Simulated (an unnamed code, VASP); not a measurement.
# TiIn2: VASP beside the unnamed code

```xyz
3
Lattice="3.0663 0.0000 0.0000 0.0000 3.0663 0.0000 0.0000 0.0000 7.0673" Properties=species:S:1:pos:R:3 pbc="T T T"
Ti    0.0000    0.0000    0.0000
In    1.5331    1.5331    2.0747
In    1.5331    1.5331    4.9927
```

Change from the starting cell: species swapped into the FeSi2 type (P4/mmm, No. 123).

Alike in both runs: task relaxation of cell and atoms; functional PBE; k mesh 16 × 16 × 8; occupations gaussian, width 0.1 eV; no spin polarisation.

|  | VASP | unnamed code |
| --- | --- | --- |
| version | VASP 6.6.1 | unnamed code |
| potentials or method | VASP PAW PBE potentials, release 64 (Ti_sv, In_d) | scalar-relativistic, plane waves, PAW |
| plane-wave cutoff (eV) | 600 | 420 |
| valence electrons in the cell | 38 | 38 |

|  | VASP | unnamed code | unnamed code less VASP |
| --- | --- | --- | --- |
| gap on the k mesh at the Fermi level, each at its own relaxed structure (eV) | none | none | - |
| relaxed volume (Å³/atom) | 22.12 | 22.11 | -0.008 |
| relaxed length of the cell vector where the two differ most in proportion (Å) | 3.054 | 3.054 | -0.0005 |

A gap of «none» marks a metal or a gap that the smearing closes.

How long it took:

- unnamed code: 109 s of wall time on 1 thread of an Intel Xeon Platinum 8175M (Skylake/Cascade Lake), started by `dft run input.yaml --threads 1 --pin off --max-ram 2560MiB --backend cpu --events-out ev --progress --plain --runs-dir out`.

Each run was timed once on a shared host, so it is rough. The unnamed code's time covers its whole relaxation, of 5 steps. The unnamed code was a development build.
